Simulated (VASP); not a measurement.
Input of a VASP 6.6.1 run:

Contents of INCAR:

```
PREC = Accurate ; ENCUT = 520
EDIFF = 1E-8 ; ISMEAR = 0
SIGMA = 0.01 ; LREAL = False
LASPH = True ; NELM = 60
ALGO = Normal ; ISIF = 2
LWAVE = False ; LCHARG = False
GGA = PE ; LEPSILON = True
```

KPOINTS

```
Automatic mesh
0
Gamma
  8 8 8
```

POSCAR

```
CuI
1.0
    0.0000000000      3.0315000000      3.0315000000
    3.0315000000      0.0000000000      3.0315000000
    3.0315000000      3.0315000000      0.0000000000
I Cu
1 1
Direct
    0.0000000000      0.0000000000      0.0000000000
    0.7500000000      0.7500000000      0.7500000000
```

Potentials or basis: VASP PAW PBE potentials, release 64 (I, Cu).

Launch:

```bash
$ cat potpaw_PBE.64/I/POTCAR potpaw_PBE.64/Cu/POTCAR > POTCAR
$ mpirun -np 1 vasp_std > vasp.out
```

Q: Estimate the electronic dielectric tensor (diagonal).

A: 6.54.

Q: Predict the Born charges (mean of the diagonal).

A: I -1.12; Cu +1.12 e.

Q: Estimate the band gap on the k mesh.

A: 1.14 eV.

Electronic dielectric tensor:
```
6.54 0.00 0.00
0.00 6.54 0.00
0.00 0.00 6.54
```

Caveat: spin-orbit coupling is left out, which moves the levels of the heavy elements.

Run time: the VASP run behind this (2 atoms in its input) took 3.7 min on one MPI rank of Intel Xeon Platinum 8488C (Sapphire Rapids). The host was shared with other jobs.
